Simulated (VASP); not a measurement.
# RaF2 (P-3m1) in VASP: notebook

The runs below take RaF2 through single point, relaxation of shape and atoms at fixed volume, with PBE.

Everything below comes from runs of VASP 6.6.1. Logs are shortened: lines on timing, memory, paths and dates and some standing lists are left out, and cuts for length are marked.

### Step 1. The cell of the first run

It takes space group P-3m1 (No. 164, trigonal). The conventional cell has a = 4.355 Å, b = 4.355 Å, c = 5.842 Å, α = 90.00°, β = 90.00°, γ = 120.00°. Ra (site symmetry -3m) has 6 F at 2.70 Å within 3.6 Å. F (site symmetry 3m) has 3 Ra at 2.70 Å and 3 F at 3.20 Å within 3.6 Å.

### Step 2. Single point, PBE

The input, INCAR:

```
ALGO     = Normal         # electronic algorithm
EDIFF    = 1E-7           # SCF threshold, eV
ENCUT    = 520            # plane-wave cutoff, eV
GGA      = PE             # functional
ISIF     = 2              # what is computed and relaxed
ISMEAR   = 0              # smearing method
LASPH    = T              # aspherical terms in the spheres
LCHARG   = F              # write CHGCAR
LREAL    = F              # projectors in reciprocal space
LWAVE    = F              # write WAVECAR
NBANDS   = 19             # bands
NELM     = 100            # most SCF steps
PREC     = Accurate       # precision mode
SIGMA    = 0.05           # smearing width, eV
```

The input, KPOINTS:

```
k-points
0
Gamma
  6 6 4
```

The input, POSCAR:

```
RaF2
1.0
    4.3547798490      0.0000000000      0.0000000000
   -2.1773899245      3.7713499771      0.0000000000
    0.0000000000      0.0000000000      5.8419323354
Ra F
1 2
Direct
    0.0000000000      0.0000000000      0.0000000000
    0.3333333333      0.6666666667      0.1689702478
    0.6666666667      0.3333333333      0.8310297522
```

Potentials or basis: VASP PAW PBE potentials, release 64 (Ra_sv, F).

Command:

```sh
$ cat potpaw_PBE.64/Ra_sv/POTCAR potpaw_PBE.64/F/POTCAR > POTCAR
$ mpirun -np 1 vasp_std > vasp.out
```

OUTCAR:

```text
EDIFF = 1E-7
   ENCUT = 520
   GGA = PE
   ISIF = 2
   ISMEAR = 0
   LASPH = T
   LREAL = F
   NELM = 100
   PREC = Accurate

 ion  position               nearest neighbor table
   1  0.000  0.000  0.000-   2 2.70   3 2.70   2 2.70   3 2.70   3 2.70   2 2.70
   2  0.333  0.667  0.169-   1 2.70   1 2.70   1 2.70
   3  0.667  0.333  0.831-   1 2.70   1 2.70   1 2.70

  LATTYP: Found a hexagonal cell.
 ALAT       =     4.3547798490
 C/A-ratio  =     1.3414988904

  Lattice vectors:

 A1 = (   4.3547798490,   0.0000000000,   0.0000000000)
 A2 = (  -2.1773899245,   3.7713499771,   0.0000000000)
 A3 = (   0.0000000000,   0.0000000000,   5.8419323354)

Analysis of symmetry for initial positions (statically):
=====================================================================
 Subroutine PRICEL returns:
 Original cell was already a primitive cell.

 Routine SETGRP: Setting up the symmetry group for a
 hexagonal supercell.

 Subroutine GETGRP returns: Found 12 space group operations
 (whereof 12 operations were pure point group operations)
 out of a pool of 24 trial point group operations.

The static configuration has the point symmetry D_3d.

Analysis of symmetry for dynamics (positions and initial velocities):
=====================================================================
 Subroutine PRICEL returns:
 Original cell was already a primitive cell.

 Routine SETGRP: Setting up the symmetry group for a
 hexagonal supercell.

 Subroutine GETGRP returns: Found 12 space group operations
 (whereof 12 operations were pure point group operations)
 out of a pool of 24 trial point group operations.

The dynamic configuration has the point symmetry D_3d.

 Subroutine INISYM returns: Found 12 space group operations
 (whereof 12 operations are pure point group operations),
 and found     1 'primitive' translations

----------------------------------------------------------------------------------------

                                     Primitive cell

  volume of cell :      95.9444

  direct lattice vectors                    reciprocal lattice vectors
     4.354779849  0.000000000  0.000000000     0.229632733  0.132578520  0.000000000
    -2.177389924  3.771349977  0.000000000     0.000000000  0.265157041  0.000000000
     0.000000000  0.000000000  5.841932335     0.000000000  0.000000000  0.171176238

  length of vectors
     4.354779849  4.354779849  5.841932335     0.265157041  0.265157041  0.171176238

  position of ions in fractional coordinates (direct lattice)
     0.000000000  0.000000000  0.000000000
     0.333333333  0.666666667  0.168970248
     0.666666667  0.333333333  0.831029752

  ion indices of the primitive-cell ions
   primitive index   ion index
                 1           1
                 2           2
                 3           3

----------------------------------------------------------------------------------------

 KPOINTS: k-points

Automatic generation of k-mesh.
 Grid dimensions read from file:
 generate k-points for:    6    6    4

 Generating k-lattice:

  Cartesian coordinates                     Fractional coordinates (reciprocal lattice)
     0.038272122  0.022096420  0.000000000     0.166666667  0.000000000  0.000000000
     0.000000000  0.044192840  0.000000000     0.000000000  0.166666667  0.000000000
     0.000000000  0.000000000  0.042794060     0.000000000  0.000000000  0.250000000

  Length of vectors
     0.044192840  0.044192840  0.042794060

  Shift w.r.t. Gamma in fractional coordinates (k-lattice)
     0.000000000  0.000000000  0.000000000

 Subroutine IBZKPT returns following result:
 ===========================================

 Found     24 irreducible k-points:

 Following reciprocal coordinates:
            Coordinates               Weight
  0.000000  0.000000  0.000000      1.000000
  0.166667 -0.000000  0.000000      6.000000
  0.333333  0.000000  0.000000      6.000000
  0.500000  0.000000  0.000000      3.000000
  0.166667  0.166667  0.000000      6.000000
  0.333333  0.166667  0.000000     12.000000
[... 51 lines left out ...]
      3     -21.9001      2.00000
      4     -10.1737      2.00000
      5     -10.0102      2.00000
      6      -9.8643      2.00000
[... 11 lines left out ...]
     18       8.7506      0.00000
     19       9.0023      0.00000

 k-point     7 :       0.3333    0.3333    0.0000
  band No.  band energies     occupation
      1     -28.0881      2.00000
      2     -21.9537      2.00000
      3     -21.9537      2.00000
      4     -10.1079      2.00000
      5     -10.0138      2.00000
      6     -10.0138      2.00000
[... 11 lines left out ...]
     18       8.6530      0.00000
     19       8.6530      0.00000

 k-point     8 :       0.0000    0.0000    0.2500
  band No.  band energies     occupation
      1     -28.1917      2.00000
      2     -21.8664      2.00000
      3     -21.8292      2.00000
      4      -9.9346      2.00000
      5      -9.7294      2.00000
      6      -9.7294      2.00000
[... 256 lines left out ...]
 k-point    20 :       0.3333    0.0000    0.5000
  band No.  band energies     occupation
      1     -28.1230      2.00000
      2     -21.9614      2.00000
      3     -21.8742      2.00000
      4     -10.1578      2.00000
      5      -9.9696      2.00000
      6      -9.7789      2.00000
[... 11 lines left out ...]
     18       7.7088      0.00000
     19       9.3488      0.00000

 k-point    21 :       0.5000    0.0000    0.5000
  band No.  band energies     occupation
      1     -28.0995      2.00000
      2     -22.0057      2.00000
      3     -21.8766      2.00000
      4     -10.2343      2.00000
      5     -10.0433      2.00000
      6      -9.7793      2.00000
[... 11 lines left out ...]
     18       7.7817      0.00000
     19       9.7283      0.00000

 k-point    22 :       0.1667    0.1667    0.5000
  band No.  band energies     occupation
      1     -28.1346      2.00000
      2     -21.9283      2.00000
      3     -21.8840      2.00000
      4     -10.1155      2.00000
      5      -9.8618      2.00000
      6      -9.8547      2.00000
[... 11 lines left out ...]
     18       8.0658      0.00000
     19       9.0805      0.00000

 k-point    23 :       0.3333    0.1667    0.5000
  band No.  band energies     occupation
      1     -28.0996      2.00000
      2     -21.9823      2.00000
      3     -21.9008      2.00000
      4     -10.1910      2.00000
      5     -10.0101      2.00000
      6      -9.8692      2.00000
[... 11 lines left out ...]
     18       7.9894      0.00000
     19       9.2764      0.00000

 k-point    24 :       0.3333    0.3333    0.5000
  band No.  band energies     occupation
      1     -28.0879      2.00000
      2     -21.9535      2.00000
      3     -21.9535      2.00000
      4     -10.1303      2.00000
      5     -10.0142      2.00000
      6     -10.0142      2.00000
[... 11 lines left out ...]
     18       7.4497      0.00000
     19       9.4497      0.00000

------------------------ aborting loop because EDIFF is reached ----------------------------------------

  FORCE on cell =-STRESS in cart. coord.  units (eV):
  Direction    XX          YY          ZZ          XY          YZ          ZX
  --------------------------------------------------------------------------------------
  -------------------------------------------------------------------------------------
  Total       -0.0311596     -0.0311596     -0.0671759      0.0000000     -0.0000000     -0.0000000
  in kB       -0.5203356     -0.5203356     -1.1217724      0.0000000     -0.0000000     -0.0000000
  external PRESSURE =      -0.7208145 kB  Pullay stress =       0.0000000 kB

 VOLUME and BASIS-vectors are now :
 -----------------------------------------------------------------------------
  energy-cutoff  :      520.00
  volume of cell :       95.94
      direct lattice vectors                 reciprocal lattice vectors
     4.354779849  0.000000000  0.000000000     0.229632733  0.132578520  0.000000000
    -2.177389924  3.771349977  0.000000000     0.000000000  0.265157041  0.000000000
     0.000000000  0.000000000  5.841932335     0.000000000  0.000000000  0.171176238

 POSITION                                       TOTAL-FORCE (eV/Angst)
 -----------------------------------------------------------------------------------
      0.00000      0.00000      0.00000        -0.000000      0.000000      0.000000
     -0.00000      2.51423      0.98711         0.000000     -0.000000      0.010327
      2.17739      1.25712      4.85482        -0.000000      0.000000     -0.010327
 -----------------------------------------------------------------------------------
    total drift:                               -0.000000      0.000000      0.000000

  FREE ENERGIE OF THE ION-ELECTRON SYSTEM (eV)
  ---------------------------------------------------
  free  energy   TOTEN  =       -15.7852243436 eV

  energy  without entropy=      -15.7852243436  energy(sigma->0) =      -15.78522434
```

Run time: 39 s. Hardware: 1 thread of AMD EPYC 7R13 (Zen 3), shared host; peak memory 0.21 GiB.

What came out:

```
Free energy            : -15.7852 eV
Pressure               : -0.1 GPa
Largest force          : 0.010 eV/Å
Band gap on the k mesh : 5.13 eV (least direct gap 5.23 eV)
```

Forces in eV/Å, atoms in the order of the input:
```
Ra   0.000  0.000  0.000
F    0.000  0.000  0.010
F    0.000  0.000 -0.010
```

Levels at points of the mesh, in eV from the valence-band top:
| k point | band 8 | band 9 | band 10 | band 11 | band 12 | band 13 | band 14 | band 15 | band 16 | band 17 |
| --- | --- | --- | --- | --- | --- | --- | --- | --- | --- | --- |
| (0.00, 0.00, 0.00) | -1.26 | -0.89 | -0.33 | -0.11 | -0.11 | 5.13 | 8.90 | 9.45 | 9.45 | 10.36 |
| (0.50, 0.00, 0.00) | -0.77 | -0.39 | -0.33 | -0.11 | -0.01 | 6.90 | 7.86 | 8.69 | 9.76 | 10.41 |
| (0.00, 0.00, 0.50) | -1.25 | -0.80 | -0.45 | -0.12 | -0.12 | 7.03 | 7.13 | 9.29 | 9.29 | 9.52 |
| (0.50, 0.00, 0.50) | -0.79 | -0.37 | -0.27 | -0.14 | 0.00 | 7.36 | 8.89 | 9.00 | 9.20 | 10.00 |

Caveat: spin-orbit coupling is left out, which moves the levels of the heavy elements. A k mesh can miss the band edges.

### Step 3. Single point, PBE

The input, INCAR:

```
SYSTEM = RaF2
PREC     = Accurate       ! precision mode
ENCUT    = 520            ! plane-wave cutoff, eV
EDIFF    = 1E-6           ! SCF threshold, eV
ISMEAR   = 0              ! smearing method
SIGMA    = 0.05           ! smearing width, eV
LREAL    = .FALSE.        ! projectors in reciprocal space
LASPH    = .TRUE.         ! aspherical terms in the spheres
NELM     = 100            ! most SCF steps
ALGO     = Normal         ! electronic algorithm
ISIF     = 2              ! what is computed and relaxed
LWAVE    = .FALSE.        ! write WAVECAR
LCHARG   = .TRUE.         ! write CHGCAR
GGA      = PE             ! functional
LELF     = .TRUE.         ! ELF
LVHAR    = .TRUE.       
NBANDS   = 19             ! bands
```

The input, KPOINTS:

```
Automatic mesh
0
G
  6 6 4
  0 0 0
```

The input, POSCAR:

```
RaF2
1.0
    4.0951161940      0.0000000000      0.0000000000
   -2.0475580970      3.5464746554      0.0000000000
    0.0000000000      0.0000000000      6.6062723507
Ra F
1 2
Direct
    0.0000000000      0.0000000000      0.0000000000
    0.3333333333      0.6666666667      0.2520000000
    0.6666666667      0.3333333333      0.7480000000
```

Potentials or basis: VASP PAW PBE potentials, release 64 (Ra_sv, F).

Command:

```sh
$ cat potpaw_PBE.64/Ra_sv/POTCAR potpaw_PBE.64/F/POTCAR > POTCAR
$ mpirun -np 1 vasp_std > vasp.out
```

It took 41 s on 1 thread of AMD EPYC 7R13 (Zen 3), shared host; peak memory 0.2 GiB.

It converged, with:

| Item | Value |
| --- | --- |
| Free energy | -14.6236 eV |
| Pressure | -4.2 GPa |
| Largest force | 1.892 eV/Å |
| Band gap on the k mesh | 4.52 eV (least direct gap 4.72 eV) |

Forces in eV/Å, atoms in the order of the input:
```
Ra   0.000  0.000  0.000
F    0.000  0.000 -1.892
F    0.000  0.000  1.892
```

Stress tensor (GPa, compression positive):
```
 -0.83   0.00   0.00
  0.00  -0.83   0.00
  0.00   0.00 -10.85
```

Levels at points of the mesh, in eV from the valence-band top:
| k point | band 8 | band 9 | band 10 | band 11 | band 12 | band 13 | band 14 | band 15 | band 16 | band 17 |
| --- | --- | --- | --- | --- | --- | --- | --- | --- | --- | --- |
| (0.00, 0.00, 0.00) | -0.52 | -0.52 | -0.20 | -0.20 | -0.20 | 4.52 | 6.84 | 7.54 | 7.54 | 8.87 |
| (0.50, 0.00, 0.00) | -0.56 | -0.48 | -0.24 | -0.13 | 0.00 | 5.27 | 8.15 | 8.47 | 9.19 | 10.11 |
| (0.00, 0.00, 0.50) | -0.51 | -0.51 | -0.38 | -0.21 | -0.21 | 4.83 | 7.53 | 7.53 | 7.70 | 7.87 |
| (0.50, 0.00, 0.50) | -0.52 | -0.52 | -0.16 | -0.10 | -0.06 | 5.30 | 7.92 | 9.10 | 9.42 | 10.09 |

Caveat: the stress differs along the axes, from -11 to -1 GPa; spin-orbit coupling is left out, which moves the levels of the heavy elements; forces of over 1 eV/Å act on the atoms, so gaps and moduli don't describe the material at rest. A k mesh can miss the band edges.

### Step 4. Single point, PBE (30.70 Å³/atom)

This run uses another cell than the first one, of 30.70 Å³/atom.

The input, INCAR:

```
SYSTEM = RaF2
PREC = Accurate
ENCUT = 520
EDIFF = 1E-6
ISMEAR = 0
SIGMA = 0.05
LREAL = .FALSE.
LASPH = .TRUE.
NELM = 100
ALGO = Normal
ISIF = 2
LWAVE = .FALSE.
LCHARG = .FALSE.
GGA = PE
NBANDS = 19
```

The input, KPOINTS:

```
regular mesh
0
G
  6 6 4
  0 0 0
```

The input, POSCAR:

```
RaF2
1.0
    4.3467038453      0.0000000000      0.0000000000
   -2.1733519227      3.7643559527      0.0000000000
    0.0000000000      0.0000000000      5.6291142336
Ra F
1 2
Direct
    0.0000000000      0.0000000000      0.0000000000
    0.3333333333      0.6666666667      0.1769463213
    0.6666666667      0.3333333333      0.8230536787
```

Command:

```sh
$ cat potpaw_PBE.64/Ra_sv/POTCAR potpaw_PBE.64/F/POTCAR > POTCAR
$ mpirun -np 1 vasp_std > vasp.out
```

Run time: 31 s. Hardware: 1 thread of AMD EPYC 7R13 (Zen 3), shared host; peak memory 0.2 GiB.

Results (log left out):

```yaml
Free_energy: -15.7848 eV
Pressure: 0.0 GPa
Band_gap_on_the_k_mesh: 5.13 eV (least direct gap 5.25 eV)
```

Stress tensor (GPa, compression positive):
```
 0.03  0.00  0.00
 0.00  0.03  0.00
 0.00  0.00 -0.12
```

Levels at points of the mesh, in eV from the valence-band top:
| k point | band 8 | band 9 | band 10 | band 11 | band 12 | band 13 | band 14 | band 15 | band 16 | band 17 |
| --- | --- | --- | --- | --- | --- | --- | --- | --- | --- | --- |
| (0.00, 0.00, 0.00) | -1.26 | -0.91 | -0.32 | -0.12 | -0.12 | 5.13 | 8.88 | 9.47 | 9.47 | 10.48 |
| (0.50, 0.00, 0.00) | -0.78 | -0.40 | -0.34 | -0.10 | -0.02 | 6.87 | 7.86 | 8.77 | 9.82 | 10.48 |
| (0.00, 0.00, 0.50) | -1.25 | -0.80 | -0.47 | -0.13 | -0.13 | 7.21 | 7.33 | 9.27 | 9.27 | 9.62 |
| (0.50, 0.00, 0.50) | -0.81 | -0.37 | -0.26 | -0.14 | 0.00 | 7.37 | 9.00 | 9.22 | 9.26 | 10.00 |

Caveat: spin-orbit coupling is left out, which moves the levels of the heavy elements. A k mesh can miss the band edges.

### Step 5. Relaxation of shape and atoms at fixed volume, PBE (30.70 Å³/atom)

This run uses another cell than the first one, of 30.70 Å³/atom.

The input, INCAR:

```
SYSTEM = RaF2
  PREC = Accurate
  ENCUT = 600
  EDIFF = 1E-6
  ISMEAR = 0
  SIGMA = 0.05
  LREAL = .FALSE.
  LASPH = .TRUE.
  NELM = 100
  ALGO = Normal
  ISIF = 4
  LWAVE = .FALSE.
  LCHARG = .FALSE.
  GGA = PE
  IBRION = 2
  NSW = 60
  EDIFFG = -0.01
```

The input, KPOINTS:

```
Automatic mesh
0
G
  6 6 4
  0 0 0
```

The input, POSCAR:

```
RaF2
1.0
    4.3181759441      0.0000000000      0.0000000000
   -2.1590879721      3.7396500656      0.0000000000
    0.0000000000      0.0000000000      5.7037370710
Ra F
1 2
Direct
    0.0000000000      0.0000000000      0.0000000000
    0.3333333333      0.6666666667      0.1731089427
    0.6666666667      0.3333333333      0.8268910573
```

Command:

```sh
$ cat potpaw_PBE.64/Ra_sv/POTCAR potpaw_PBE.64/F/POTCAR > POTCAR
$ mpirun -np 1 vasp_std > vasp.out
```

It took 2 min on 1 thread of AMD EPYC 7R13 (Zen 3), shared host; peak memory 0.25 GiB.

The run converged. Its results:

```
Free energy                  : -15.7878 eV
Energy gained by relaxing    : 1.9 meV/atom
Ionic steps                  : 8
Pressure after relaxing      : -0.2 GPa
Largest force after relaxing : 0.008 eV/Å
Band gap on the k mesh       : 5.11 eV (least direct gap 5.22 eV)
```

Forces in eV/Å, atoms in the order of the input:
```
Ra   0.000  0.000  0.000
F    0.000  0.000  0.008
F    0.000  0.000 -0.008
```

Step by step:
| step | energy change (eV) | largest force (eV/Å) | pressure (GPa) | volume (Å³) |
| --- | --- | --- | --- | --- |
| 1 | 0.0000 | 0.0828 | 0.67 | 92.11 |
| 2 | -0.0027 | 0.0641 | 0.41 | 92.11 |
| 3 | -0.0055 | 0.0212 | -0.10 | 92.11 |
| 4 | -0.0055 | 0.0158 | -0.20 | 92.11 |
| 5 | -0.0055 | 0.0159 | -0.17 | 92.11 |
| 6 | -0.0055 | 0.0175 | -0.10 | 92.11 |
| 7 | -0.0056 | 0.0143 | -0.16 | 92.11 |
| 8 | -0.0057 | 0.0080 | -0.17 | 92.11 |

Final structure:
```
Ra F
1.0
     4.35624    0.00000    0.00000
    -2.17812    3.77261    0.00000
     0.00000    0.00000    5.60449
Ra F
1 2
Direct
  0.00000 0.00000 0.00000
  0.33333 0.66667 0.17628
  0.66667 0.33333 0.82372
```

Levels at points of the mesh, in eV from the valence-band top:
| k point | band 9 | band 10 | band 11 | band 12 | band 13 | band 14 | band 15 | band 16 |
| --- | --- | --- | --- | --- | --- | --- | --- | --- |
| (0.00, 0.00, 0.00) | -0.90 | -0.31 | -0.11 | -0.11 | 5.11 | 8.88 | 9.47 | 9.47 |
| (0.50, 0.00, 0.00) | -0.39 | -0.34 | -0.11 | -0.02 | 6.83 | 7.87 | 8.75 | 9.81 |
| (0.00, 0.00, 0.50) | -0.79 | -0.46 | -0.12 | -0.12 | 7.21 | 7.34 | 9.26 | 9.26 |
| (0.50, 0.00, 0.50) | -0.36 | -0.26 | -0.15 | 0.00 | 7.36 | 8.98 | 9.23 | 9.27 |

Caveat: spin-orbit coupling is left out, which moves the levels of the heavy elements.

### Step 6. The runs side by side

| task | cell | cutoff (eV) | gap on the mesh (eV) | pressure (GPa) | largest force (eV/Å) |
| --- | --- | --- | --- | --- | --- |
| single point | a = 4.355, b = 4.355, c = 5.842 Å, angles 90.0, 90.0, 120.0°, 3 atoms, atomic positions A | 520 | 5.13 | -0.1 | 0.01 |
| single point | a = 4.095, b = 4.095, c = 6.606 Å, angles 90.0, 90.0, 120.0°, 3 atoms, atomic positions B | 520 | 4.52 | -4.2 | 1.89 |
| single point | a = 4.347, b = 4.347, c = 5.629 Å, angles 90.0, 90.0, 120.0°, 3 atoms, atomic positions C | 520 | 5.13 | 0.0 | - |
| relaxation of shape and atoms at fixed volume | relaxed from a = 4.318, b = 4.318, c = 5.704 Å, angles 90.0, 90.0, 120.0°, 3 atoms, atomic positions D | 600 | 5.11 | -0.2 | 0.01 |

Alike in all rows: level PBE; potentials or basis VASP PAW PBE potentials, release 64 (Ra_sv, F); no spin polarisation; k mesh 6 × 6 × 4; smearing gaussian 0.05 eV.

Caveats: spin-orbit coupling is left out, which moves the levels of the heavy elements; the stress differs along the axes, from -11 to -1 GPa (at least some runs); forces of over 1 eV/Å act on the atoms, so gaps and moduli don't describe the material at rest (at least some runs).

Total energies depend on the potentials used, so only differences within one code and one set of settings carry meaning.
